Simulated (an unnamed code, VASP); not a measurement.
## Zr3H in VASP and in the unnamed code

```
Zr H
1.0
     3.25678    0.00000    0.00000
    -1.62839    2.82045    0.00000
     0.00000    0.00000    8.04096
Zr H
3 1
Direct
  0.00000 0.00000 0.99020
  0.33333 0.66667 0.34604
  0.66667 0.33333 0.66835
  0.00000 0.00000 0.24541
```

Alike in both runs: functional PBE; k mesh 7 × 7 × 3; occupations gaussian, width 0.2 eV; no spin polarisation.

The unnamed code relaxed the structure, and its values are those at the end. VASP's run is a single point on that final structure, the one shown.

```csv
,VASP,unnamed code
version,VASP 6.6.1,unnamed code
potentials or method,"VASP PAW PBE potentials, release 64 (Zr_sv, H)","scalar-relativistic, plane waves, PAW"
plane-wave cutoff (eV),520,420
valence electrons in the cell,37,37
```

```csv
,VASP,unnamed code,unnamed code less VASP
gap on the k mesh at the Fermi level (eV),none,none,-
pressure (GPa),-0.1,-0.1,0.00
rms of the force components (eV/Å),0.020,0.019,-0.0003
```

A gap of «none» marks a metal or a gap that the smearing closes.

How long it took:

|  | VASP | unnamed code |
| --- | --- | --- |
| wall time | not given | 9.2 s |
| run on | 1 core | 1 thread |
| processor | Intel Xeon Platinum 8488C (Sapphire Rapids) | Intel Xeon 6975P-C (Granite Rapids) |
| launch command | `mpirun -np 1 vasp_std > vasp.out` | `dft run input.yaml --threads 1 --pin off --max-ram 2560MiB --backend cpu --events-out ev --progress --plain --runs-dir out` |

Each run was timed once on a shared host, so it is rough. The unnamed code's time covers its whole relaxation, of 5 steps. The unnamed code was a development build. These times show the scale of the cost.
